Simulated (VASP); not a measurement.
# GaN (P6_3mc) in VASP: single point with r2SCAN

Aim: the single point of GaN with r2SCAN.

All numbers are computed with VASP 6.6.1; they aren't measurements. Logs are shortened: lines on timing, memory, paths and dates and some standing lists are left out, and cuts for length are marked.

## (1) The cell of the first run

It takes space group P6_3mc (No. 186, hexagonal). Conventional cell: a = 3.183 Å, b = 3.183 Å, c = 5.184 Å, α = 90.00°, β = 90.00°, γ = 120.00°. Within 2.6 Å of Ga (site symmetry 3m) lie 4 N at 1.95 Å. N (site symmetry 3m) has 4 Ga at 1.95 Å within 2.6 Å.

## (2) Single point, r2SCAN

POSCAR reads:

```
GaN
1.0
    3.1830969030      0.0000000000      0.0000000000
   -1.5915484515      2.7566427807      0.0000000000
    0.0000000000      0.0000000000      5.1835829206
Ga N
2 2
Direct
    0.6666666667      0.3333333333      0.4991072756
    0.3333333333      0.6666666667      0.9991072756
    0.6666666667      0.3333333333      0.8758927244
    0.3333333333      0.6666666667      0.3758927244
```

INCAR.step1 reads:

```
SYSTEM = GaN
PREC     = Accurate       ! precision mode
ENCUT    = 910            ! plane-wave cutoff, eV
ISMEAR   = 0              ! smearing method
SIGMA    = 0.02           ! smearing width, eV
LREAL    = .False.        ! projectors in reciprocal space
LASPH    = .True.         ! aspherical terms in the spheres
NELM     = 120            ! most SCF steps
NBANDS   = 26             ! bands
GGA      = PE             ! functional
ALGO     = Normal         ! electronic algorithm
EDIFF    = 1E-5           ! SCF threshold, eV
LWAVE    = .True.         ! write WAVECAR
LCHARG   = .False.        ! write CHGCAR
GGA_COMPAT= .False.
```

INCAR.step2 reads:

```
SYSTEM = GaN
PREC     = Accurate       ! precision mode
ENCUT    = 910            ! plane-wave cutoff, eV
EDIFF    = 1E-6           ! SCF threshold, eV
ISMEAR   = 0              ! smearing method
SIGMA    = 0.02           ! smearing width, eV
LREAL    = .False.        ! projectors in reciprocal space
LASPH    = .True.         ! aspherical terms in the spheres
NELM     = 120            ! most SCF steps
ALGO     = Normal         ! electronic algorithm
ISIF     = 2              ! what is computed and relaxed
LWAVE    = .False.        ! write WAVECAR
LCHARG   = .False.        ! write CHGCAR
METAGGA  = R2SCAN         ! meta-GGA
LMIXTAU  = .True.       
NBANDS   = 26             ! bands
ISTART   = 1            
GGA_COMPAT= .False.
```

KPOINTS reads:

```
regular mesh
0
Gamma
  12 12 6
  0 0 0
```

Potentials or basis: VASP PAW PBE potentials, release 64 (Ga_d, N_h).

On the command line:

```sh
$ cat potpaw_PBE.64/Ga_d/POTCAR potpaw_PBE.64/N_h/POTCAR > POTCAR
$ cp INCAR.step1 INCAR
$ mpirun -np 1 vasp_std > vasp.out
$ cp INCAR.step2 INCAR
$ mpirun -np 1 vasp_std > vasp.out
```

OUTCAR:

```text
SYSTEM = GaN
   PREC = Accurate
   ENCUT = 910
   EDIFF = 1E-6
   ISMEAR = 0
   LREAL = .False.
   LASPH = .True.
   NELM = 120
   ISIF = 2
   METAGGA = R2SCAN
   ISTART = 1

 ion  position               nearest neighbor table
   1  0.667  0.333  0.499-   4 1.95   4 1.95   4 1.95   3 1.95
   2  0.333  0.667  0.999-   3 1.95   3 1.95   3 1.95   4 1.95
   3  0.667  0.333  0.876-   2 1.95   2 1.95   2 1.95   1 1.95
   4  0.333  0.667  0.376-   1 1.95   1 1.95   1 1.95   2 1.95

  LATTYP: Found a hexagonal cell.
 ALAT       =     3.1830969030
 C/A-ratio  =     1.6284716044

  Lattice vectors:

 A1 = (   3.1830969030,   0.0000000000,   0.0000000000)
 A2 = (  -1.5915484515,   2.7566427807,   0.0000000000)
 A3 = (   0.0000000000,   0.0000000000,   5.1835829206)

Analysis of symmetry for initial positions (statically):
=====================================================================
 Subroutine PRICEL returns:
 Original cell was already a primitive cell.

 Routine SETGRP: Setting up the symmetry group for a
 hexagonal supercell.

 Subroutine GETGRP returns: Found 12 space group operations
 (whereof  6 operations were pure point group operations)
 out of a pool of 24 trial point group operations.

The static configuration has the point symmetry C_3v.
 The point group associated with its full space group is C_6v.

Analysis of symmetry for dynamics (positions and initial velocities):
=====================================================================
 Subroutine PRICEL returns:
 Original cell was already a primitive cell.

 Routine SETGRP: Setting up the symmetry group for a
 hexagonal supercell.

 Subroutine GETGRP returns: Found 12 space group operations
 (whereof  6 operations were pure point group operations)
 out of a pool of 24 trial point group operations.

The dynamic configuration has the point symmetry C_3v.
 The point group associated with its full space group is C_6v.

 Subroutine INISYM returns: Found 12 space group operations
 (whereof  6 operations are pure point group operations),
 and found     1 'primitive' translations

----------------------------------------------------------------------------------------

                                     Primitive cell

  volume of cell :      45.4842

  direct lattice vectors                    reciprocal lattice vectors
     3.183096903  0.000000000  0.000000000     0.314159459  0.181380048  0.000000000
    -1.591548452  2.756642781  0.000000000     0.000000000  0.362760096  0.000000000
     0.000000000  0.000000000  5.183582921     0.000000000  0.000000000  0.192916756

  length of vectors
     3.183096903  3.183096903  5.183582921     0.362760096  0.362760096  0.192916756

  position of ions in fractional coordinates (direct lattice)
     0.666666667  0.333333333  0.499107276
     0.333333333  0.666666667  0.999107276
     0.666666667  0.333333333  0.875892724
     0.333333333  0.666666667  0.375892724

  ion indices of the primitive-cell ions
   primitive index   ion index
                 1           1
                 2           2
                 3           3
                 4           4

----------------------------------------------------------------------------------------

 KPOINTS: regular mesh

Automatic generation of k-mesh.
 Grid dimensions read from file:
 generate k-points for:   12   12    6

 Generating k-lattice:

  Cartesian coordinates                     Fractional coordinates (reciprocal lattice)
     0.026179955  0.015115004  0.000000000     0.083333333  0.000000000  0.000000000
     0.000000000  0.030230008  0.000000000     0.000000000  0.083333333  0.000000000
     0.000000000  0.000000000  0.032152793     0.000000000  0.000000000  0.166666667

  Length of vectors
     0.030230008  0.030230008  0.032152793

  Shift w.r.t. Gamma in fractional coordinates (k-lattice)
     0.000000000  0.000000000  0.000000000

 Subroutine IBZKPT returns following result:
 ===========================================

 Found     76 irreducible k-points:

 Following reciprocal coordinates:
            Coordinates               Weight
  0.000000  0.000000  0.000000      1.000000
  0.083333  0.000000  0.000000      6.000000
  0.166667  0.000000  0.000000      6.000000
  0.250000 -0.000000  0.000000      6.000000
  0.333333 -0.000000  0.000000      6.000000
  0.416667  0.000000  0.000000      6.000000
[... 16 lines left out ...]
  0.250000 -0.000000  0.166667     12.000000
  0.333333 -0.000000  0.166667     12.000000
 [... further k-points ...]
   k-points           NKPTS =     76   k-points in BZ     NKDIM =     76   number of bands    NBANDS=     26
   number of dos      NEDOS =    301   number of ions     NIONS =      4
   total plane-waves  NPLWV =  55296
   dimension x,y,z NGX =    32 NGY =   32 NGZ =   54
   dimension x,y,z NGXF=    64 NGYF=   64 NGZF=  108
   ions per type =               2   2
   NGX,Y,Z   is equivalent  to a cutoff of  16.71, 16.71, 17.32 a.u.
   NGXF,Y,Z  is equivalent  to a cutoff of  33.43, 33.43, 34.64 a.u.
 SYSTEM =  GaN
   PREC   = accura    normal or accurate (medium, high low for compatibility)
   ISTART =      1    job   : 0-new  1-cont  2-samecut
   ICHARG =      0    charge: 1-file 2-atom 10-const
   ISPIN  =      1    spin polarized calculation?
   LNONCOLLINEAR =      F non collinear calculations
   LSORBIT =      F    spin-orbit coupling
   LASPH  =      T    aspherical Exc in radial PAW
   ENCUT  =  910.0 eV  66.88 Ry    8.18 a.u.   7.83  7.83 12.75*2*pi/ulx,y,z
   NELM   =    120;   NELMIN=  2; NELMDL=  0     # of ELM steps
   EDIFF  = 0.1E-05   stopping-criterion for ELM
   LREAL  =      F    real-space projection
   EDIFFG = 0.1E-04   stopping-criterion for IOM
   NSW    =      0    number of steps for IOM
   IBRION =     -1    ionic relax: 0-MD 1-quasi-New 2-CG
   NFREE  =      0    steps in history (QN), initial steepest desc. (CG)
   ISIF   =      2    stress and relaxation
   ISYM   =      2    0-nonsym 1-usesym 2-fastsym
   POTIM  = 0.5000    time-step for ionic-motion
   TEBEG  =    0.0;   TEEND  =   0.0 temperature during run
   PSTRESS=    0.0 pullay stress
   NELECT =      36.0000    total number of electrons
   NUPDOWN=      -1.0000    fix difference up-down
   EMIN   =  10.00;   EMAX   =-10.00  energy-range for DOS
   EFERMI =   0.00;   METHOD = LEGACY
   ISMEAR =     0;   SIGMA  =   0.02  broadening in eV -4-tet -1-fermi 0-gaus
   EFERMI_NEDOS =   21; number of points for ismear=-14 and -15
   IALGO  =     38    algorithm
   IMIX   =      4    mixing-type and parameters
     AMIX     =   0.40;   BMIX     =  1.00
     AMIX_MAG =   1.60;   BMIX_MAG =  1.00
  volume/ion in A,a.u.               =      11.37        76.74
  Fermi-wavevector in a.u.,A,eV,Ry     =   1.514336  2.861680 31.201057  2.293213
  Thomas-Fermi vector in A             =   2.624007
   LORBIT       =      0    0 simple, 1 ext, 2 COOP (PROOUT), +10 PAW based schemes
   METAGGA = R2SCAN    functional components
   LHFCALC =     F    Hartree Fock is set to
   AEXX    =    0.0000 exact exchange contribution
   IVDW    =     0    specifies the selected vdW correction
   LEPSILON=     F    determine dielectric tensor
   LRPA    =     F    only Hartree local field effects (RPA)
 non-spin polarized calculation
 Gauss-broadening in eV      SIGMA  =   0.02
  energy-cutoff  :      910.00
  volume of cell :       45.48
 maximum number of plane-waves:      2864
 NGX is ok and might be reduce to    32
   NGX = 15   NGY = 15   NGZ = 25

 number of electron      36.0000001 magnetization

 Free energy of the ion-electron system (eV)
  ---------------------------------------------------
  ext. energy  EPLUGINS =         0.00000000
  ---------------------------------------------------
  free energy    TOTEN  =       -43.81960311 eV

  energy without entropy =      -43.81960311  energy(sigma->0) =      -43.81960311

 E-fermi :   5.5690     XC(G=0): -12.6564

 val. band max:        5.3993352695   @ k =   0.0000   0.0000   0.0000
 cond. band min:       7.7407256857   @ k =   0.0000   0.0000   0.0000
 fundamental gap:      2.3413904161
 Fermi energy:         5.5689860159

 k-point     1 :       0.0000    0.0000    0.0000
  band No.  band energies     occupation
      1     -11.4160      2.00000
      2     -10.4095      2.00000
      3      -8.4295      2.00000
      4      -8.4138      2.00000
      5      -8.4138      2.00000
      6      -8.3453      2.00000
[... 18 lines left out ...]
     25      17.8889      0.00000
     26      17.8889      0.00000

 k-point     2 :       0.0833    0.0000    0.0000
  band No.  band energies     occupation
      1     -11.3467      2.00000
      2     -10.3891      2.00000
      3      -8.4231      2.00000
      4      -8.4032      2.00000
      5      -8.3903      2.00000
      6      -8.3368      2.00000
[... 18 lines left out ...]
     25      17.5302      0.00000
     26      18.0547      0.00000

 k-point     3 :       0.1667    0.0000    0.0000
  band No.  band energies     occupation
      1     -11.1561      2.00000
      2     -10.3379      2.00000
      3      -8.3979      2.00000
      4      -8.3770      2.00000
      5      -8.3287      2.00000
      6      -8.2978      2.00000
[... 18 lines left out ...]
     25      17.5587      0.00000
     26      18.4393      0.00000

 k-point     4 :       0.2500   -0.0000    0.0000
  band No.  band energies     occupation
      1     -10.8974      2.00000
      2     -10.2791      2.00000
      3      -8.3702      2.00000
      4      -8.3497      2.00000
      5      -8.2770      2.00000
      6      -8.2386      2.00000
[... 18 lines left out ...]
     25      17.5858      0.00000
     26      18.9653      0.00000
[... 496 lines left out ...]
      1     -11.0845      2.00000
      2     -10.3689      2.00000
      3      -8.3927      2.00000
      4      -8.3730      2.00000
      5      -8.3286      2.00000
      6      -8.2992      2.00000
[... 18 lines left out ...]
     25      17.1661      0.00000
     26      18.2163      0.00000

 k-point    23 :       0.2500   -0.0000    0.1667
  band No.  band energies     occupation
      1     -10.8384      2.00000
      2     -10.2996      2.00000
      3      -8.3692      2.00000
      4      -8.3428      2.00000
      5      -8.2895      2.00000
      6      -8.2465      2.00000
[... 18 lines left out ...]
     25      17.2926      0.00000
     26      18.7893      0.00000

 k-point    24 :       0.3333   -0.0000    0.1667
  band No.  band energies     occupation
      1     -10.6063      2.00000
      2     -10.2453      2.00000
      3      -8.3571      2.00000
      4      -8.3235      2.00000
      5      -8.2569      2.00000
      6      -8.1959      2.00000
[... 18 lines left out ...]
     25      17.5357      0.00000
     26      19.3319      0.00000

 [... further k-points ...]

------------------------ aborting loop because EDIFF is reached ----------------------------------------

  FORCE on cell =-STRESS in cart. coord.  units (eV):
  Direction    XX          YY          ZZ          XY          YZ          ZX
  --------------------------------------------------------------------------------------
  -------------------------------------------------------------------------------------
  Total        0.2847592      0.2847592      0.2627016      0.0000000      0.0000000      0.0000000
  in kB       10.0306226     10.0306226      9.2536460      0.0000000      0.0000000      0.0000000
  external PRESSURE =       9.7716304 kB  Pullay stress =       0.0000000 kB

 VOLUME and BASIS-vectors are now :
 -----------------------------------------------------------------------------
  energy-cutoff  :      910.00
  volume of cell :       45.48
      direct lattice vectors                 reciprocal lattice vectors
     3.183096903  0.000000000  0.000000000     0.314159459  0.181380048  0.000000000
    -1.591548452  2.756642781  0.000000000     0.000000000  0.362760096  0.000000000
     0.000000000  0.000000000  5.183582921     0.000000000  0.000000000  0.192916756

 POSITION                                       TOTAL-FORCE (eV/Angst)
 -----------------------------------------------------------------------------------
      1.59155      0.91888      2.58716         0.000000      0.000000      0.000494
     -0.00000      1.83776      5.17896        -0.000000     -0.000000      0.000494
      1.59155      0.91888      4.54026         0.000000     -0.000000     -0.000494
     -0.00000      1.83776      1.94847         0.000000      0.000000     -0.000494
 -----------------------------------------------------------------------------------
    total drift:                               -0.000000      0.000000     -0.002189

  FREE ENERGIE OF THE ION-ELECTRON SYSTEM (eV)
  ---------------------------------------------------
  free  energy   TOTEN  =       -43.8196031069 eV

  energy  without entropy=      -43.8196031069  energy(sigma->0) =      -43.81960311
```

It took 11 min on 1 thread of Intel Xeon Platinum 8259CL at 2.50GHz (Skylake/Cascade Lake), shared host; peak memory 0.35 GiB.

What came out:

* Free energy: -43.8196 eV
* Pressure: 1.0 GPa
* Band gap on the k mesh: 2.34 eV

Caveat: the cutoff is under 1.25 times the usual one of these potentials, so pressure, stress and relaxed cells hold a basis-set (Pulay) error; the PAW data sets were made with another functional, which shifts forces and pressure a little.
